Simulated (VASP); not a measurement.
# HC8 in VASP: single point with PBE+D3(BJ)

Aim: the single point of HC8 with PBE+D3(BJ).

Everything below comes from runs of VASP 6.6.1. Logs are shortened: lines on timing, memory, paths and dates and some standing lists are left out, and cuts for length are marked.

## Step 1: The cell of the first run

The cell holds a slab with vacuum, 9 atoms: a = 4.931 Å, b = 4.931 Å, c = 17.000 Å, α = 90.00°, β = 90.00°, γ = 120.00°.

## Step 2: Single point, PBE+D3(BJ), collinear spin

Contents of INCAR:

```
  ALGO = Normal
  DIPOL = 0.5 0.5 0.254
  EDIFF = 1E-6
  ENCUT = 520
  GGA = PE
  IDIPOL = 3
  ISIF = 2
  ISMEAR = 0
  ISPIN = 2
  IVDW = 12
  LASPH = T
  LCHARG = F
  LDIPOL = T
  LORBIT = 11
  LREAL = F
  LWAVE = F
  MAGMOM = 0 0 0 0 0 0 0 0 1
  NBANDS = 30
  NELM = 150
  PREC = Accurate
  SIGMA = 0.1
```

Contents of KPOINTS:

```
k-points
0
Gamma
  6 6 1
```

Contents of POSCAR:

```
HC8
1.0
    4.9313048824     -0.0000000001      0.0000000000
   -2.4656524412      4.2706353020      0.0000000000
    0.0000000000      0.0000000000     17.0000331944
C H
8 1
Direct
    0.3333333333      0.1666666667      0.2352956108
    0.3333333333      0.6666666667      0.2352956108
    0.8333333333      0.1666666667      0.2352956108
    0.8333333333      0.6666666667      0.2352956108
    0.1666666667      0.3333333333      0.2352936582
    0.1666666667      0.8333333333      0.2352936582
    0.6666666667      0.3333333333      0.2352936582
    0.6666666667      0.8333333333      0.2352936582
    0.4166666667      0.1666666667      0.4017658740
```

Potentials or basis: VASP PAW PBE potentials, release 64 (C, H).

Launch:

```console
$ cat potpaw_PBE.64/C/POTCAR potpaw_PBE.64/H/POTCAR > POTCAR
$ mpirun -np 1 vasp_std > vasp.out
```

OUTCAR:

```text
EDIFF = 1E-6
   ENCUT = 520
   GGA = PE
   ISIF = 2
   ISMEAR = 0
   ISPIN = 2
   IVDW = 12
   LASPH = T
   LORBIT = 11
   LREAL = F
   NELM = 150
   PREC = Accurate
 IVDW          = 12

 ion  position               nearest neighbor table
   1  0.333  0.167  0.235-   5 1.42   7 1.42   6 1.42
   2  0.333  0.667  0.235-   6 1.42   8 1.42   5 1.42
   3  0.833  0.167  0.235-   7 1.42   5 1.42   8 1.42
   4  0.833  0.667  0.235-   8 1.42   6 1.42   7 1.42
   5  0.167  0.333  0.235-   1 1.42   3 1.42   2 1.42
   6  0.167  0.833  0.235-   2 1.42   4 1.42   1 1.42
   7  0.667  0.333  0.235-   3 1.42   1 1.42   4 1.42
   8  0.667  0.833  0.235-   4 1.42   2 1.42   3 1.42
   9  0.417  0.167  0.402-

  LATTYP: Found a hexagonal cell.
 ALAT       =     4.9313048824
 C/A-ratio  =     3.4473701383

  Lattice vectors:

 A1 = (   4.9313048824,  -0.0000000001,   0.0000000000)
 A2 = (  -2.4656524412,   4.2706353020,   0.0000000000)
 A3 = (   0.0000000000,   0.0000000000,  17.0000331944)

Analysis of symmetry for initial positions (statically):
=====================================================================
 Subroutine PRICEL returns:
 Original cell was already a primitive cell.

 Routine SETGRP: Setting up the symmetry group for a
 hexagonal supercell.

 Subroutine GETGRP returns: Found  1 space group operations
 (whereof  1 operations were pure point group operations)
 out of a pool of 24 trial point group operations.

The static configuration has the point symmetry C_1 .

Analysis of symmetry for dynamics (positions and initial velocities):
=====================================================================
 Subroutine PRICEL returns:
 Original cell was already a primitive cell.

 Routine SETGRP: Setting up the symmetry group for a
 hexagonal supercell.

 Subroutine GETGRP returns: Found  1 space group operations
 (whereof  1 operations were pure point group operations)
 out of a pool of 24 trial point group operations.

The dynamic configuration has the point symmetry C_1 .

Analysis of structural, dynamic, and magnetic symmetry:
=====================================================================
[... 166 lines left out ...]
  ext. energy  EPLUGINS =         0.00000000
  ---------------------------------------------------
  free energy    TOTEN  =       -74.88715984 eV

  energy without entropy =      -74.88094715  energy(sigma->0) =      -74.88405349

 E-fermi :  -2.4625     XC(G=0):  -2.7885

 val. band max:       -2.4706828424   @ k =   0.3333   0.3333   0.0000
 cond. band min:      -2.4550130816   @ k =   0.3333   0.3333   0.0000
 fundamental gap:      0.0156697608
 Fermi energy:        -2.4624535578

 spin component 1

 k-point     1 :       0.0000    0.0000    0.0000
  band No.  band energies     occupation
      1     -21.9872      1.00000
      2     -16.7471      1.00000
      3     -16.7439      1.00000
      4     -16.7424      1.00000
      5     -15.7032      1.00000
      6     -15.7028      1.00000
[... 609 lines left out ...]
     27       4.1406      0.00000
     28       4.7062      0.00000
 Fermi energy:        -2.4624535578

 spin component 2

 k-point     1 :       0.0000    0.0000    0.0000
  band No.  band energies     occupation
      1     -21.9847      1.00000
      2     -16.7434      1.00000
      3     -16.7410      1.00000
      4     -16.7405      1.00000
      5     -15.7014      1.00000
      6     -15.7009      1.00000
[... 609 lines left out ...]
     27       4.8479      0.00000
     28       4.8715      0.00000
 [bands above 28 left out]

------------------------ aborting loop because EDIFF is reached ----------------------------------------

 vacuum level on the upper side and lower side of the slab       (xc-potential included)        -0.039        -0.162

 Edisp (eV)   -0.76381

 E8    (eV) :    -0.2339

  FORCE on cell =-STRESS in cart. coord.  units (eV):
  Direction    XX          YY          ZZ          XY          YZ          ZX
  --------------------------------------------------------------------------------------
  -------------------------------------------------------------------------------------
  Total       0.29847     0.29324     0.02965     0.01480    -0.00584     0.00906
  in kB       1.33569     1.31229     0.13268     0.06623    -0.02612     0.04055
  external pressure =        0.93 kB  Pullay stress =        0.00 kB

 VOLUME and BASIS-vectors are now :
 -----------------------------------------------------------------------------
  energy-cutoff  :      520.00
  volume of cell :      358.02
      direct lattice vectors                 reciprocal lattice vectors
     4.931304882 -0.000000000  0.000000000     0.202786083  0.117078599  0.000000000
    -2.465652441  4.270635302  0.000000000     0.000000000  0.234157199  0.000000000
     0.000000000  0.000000000 17.000033194     0.000000000  0.000000000  0.058823415

 POSITION                                       TOTAL-FORCE (eV/Angst)
 -----------------------------------------------------------------------------------
      1.23283      0.71177      4.00003        -0.009698     -0.000609     -0.024273
     -0.00000      2.84709      4.00003        -0.003416     -0.000932      0.007527
      3.69848      0.71177      4.00003        -0.000535      0.003013      0.003017
      2.46565      2.84709      4.00003         0.002899     -0.002232      0.002597
      0.00000      1.42355      4.00000        -0.003250      0.001201     -0.004502
     -1.23283      3.55886      4.00000        -0.001527     -0.008205     -0.009622
      2.46565      1.42355      4.00000         0.012121      0.008985     -0.018589
      1.23283      3.55886      4.00000         0.000152      0.000807      0.012888
      1.64377      0.71177      6.83003         0.003255     -0.002029      0.030957
 -----------------------------------------------------------------------------------
    total drift:                                0.000026      0.000045     -0.000617

  FREE ENERGIE OF THE ION-ELECTRON SYSTEM (eV)
  ---------------------------------------------------
  free  energy   TOTEN  =       -75.6509733005 eV

  energy  without entropy=      -75.6447606189  energy(sigma->0) =      -75.64786696

 vacuum level on the upper side and lower side of the slab         1.901         1.729

 total charge

# of ion       s       p       d       tot
------------------------------------------
    1        0.863   1.786   0.000   2.649
    2        0.863   1.787   0.000   2.649
    3        0.863   1.787   0.000   2.650
    4        0.863   1.787   0.000   2.650
    5        0.863   1.787   0.000   2.650
    6        0.863   1.787   0.000   2.650
    7        0.863   1.787   0.000   2.650
    8        0.863   1.787   0.000   2.649
    9        0.381   0.000   0.000   0.381
--------------------------------------------------
tot          7.284  14.293   0.000  21.577

 magnetization (x)

# of ion       s       p       d       tot
------------------------------------------
    1        0.000   0.001   0.000   0.001
    2       -0.000  -0.002   0.000  -0.002
    3       -0.000  -0.002   0.000  -0.002
    4       -0.000  -0.002   0.000  -0.002
    5        0.000   0.003   0.000   0.003
    6        0.000   0.004   0.000   0.004
    7        0.001   0.004   0.000   0.005
    8        0.000   0.002   0.000   0.002
    9        0.379   0.000   0.000   0.379
--------------------------------------------------
tot          0.381   0.008   0.000   0.388
```

stdout:

```text
POSCAR found type information on POSCAR C H
 POSCAR found :  2 types and       9 ions
 scaLAPACK will be used
 LDA part: xc-table for (Slater+PW92), standard interpolation
 POSCAR, INCAR and KPOINTS ok, starting setup
 FFT: planning ... GRIDC
 FFT: planning ... GRID_SOFT
 FFT: planning ... GRID
 WAVECAR not read
 entering main loop
```

Run time: 21 min. Hardware: 1 thread of Intel Xeon 8481C, shared host; peak memory 0.77 GiB.

Results:

```yaml
Free_energy: -75.6510 eV
Largest_force: 0.031 eV/Å
Band_gap_on_the_k_mesh: 0.02 eV
Net_moment: 1.00 μB per cell
Site_moments: C +0.00, -0.00, +0.01 (each value once); H +0.38 μB
Valence_electrons_inside_the_program's_atomic_spheres: C 2.65; H 0.38
Dispersion_energy_per_atom: -0.085 eV
```

Forces in eV/Å, atoms in the order of the input:
```
C   -0.010 -0.001 -0.024
C   -0.003 -0.001  0.008
C   -0.001  0.003  0.003
C    0.003 -0.002  0.003
C   -0.003  0.001 -0.005
C   -0.002 -0.008 -0.010
C    0.012  0.009 -0.019
C    0.000  0.001  0.013
H    0.003 -0.002  0.031
```
